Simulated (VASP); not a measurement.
## TmZnS3: single point with PBE

Crystal: TmZnS3.

```xyz
5
Lattice="4.9282 0.0000 0.0000 0.0000 4.9282 0.0000 0.0000 0.0000 4.9282" Properties=species:S:1:pos:R:3 pbc="T T T"
Tm    0.0000    0.0000    0.0000
Zn    2.4641    2.4641    2.4641
S     0.0000    2.4641    2.4641
S     2.4641    2.4641    0.0000
S     2.4641    0.0000    2.4641
```

The cell was built from a structure type or drawn by symmetry, and may not be a known phase.

```yaml
Program: VASP 6.6.1
Task: single point
Functional: PBE
Potentials_or_basis: VASP PAW PBE potentials, release 64 (Tm, Zn, S)
Cutoff: 600 eV
k_mesh: 4 × 4 × 4
Occupations: gaussian, width 0.1 eV
Spin: no spin polarisation
Dipole_correction: no
Further_INCAR_settings: ALGO = Normal; EDIFF = 1e-06; NBANDS = 34
```

- Pressure: -6.4 GPa
- Band gap on the k mesh: zero (an odd number of electrons rules out a gap without spin polarisation)

Levels at points of the mesh, in eV from the Fermi level:
| k point | band 24 | band 25 | band 26 | band 27 | band 28 | band 29 |
| --- | --- | --- | --- | --- | --- | --- |
| (0.00, 0.00, 0.00) | -0.08 | -0.08 | 0.00 | 0.00 | 0.00 | 0.44 |
| (0.50, 0.00, 0.00) | -0.13 | -0.13 | -0.13 | -0.09 | -0.09 | 3.70 |
| (0.50, 0.50, 0.00) | -0.13 | -0.11 | -0.11 | 0.31 | 0.50 | 3.74 |
| (0.50, 0.50, 0.50) | 0.53 | 0.53 | 0.53 | 0.53 | 0.53 | 1.93 |

Wall time 2.9 min on 1 thread of AMD EPYC 9R45 96-Core Processor (Zen 5) (shared host), peak memory 0.25 GiB.

Caveat: the cell stands under tension; spin-orbit coupling is left out, which moves the levels of the heavy elements; the run has no spin polarisation; semilocal functionals describe open f shells poorly, which spoils levels, moments and volumes. Spin polarisation is off, so any magnetic state and its effect on volume and gap are missing.
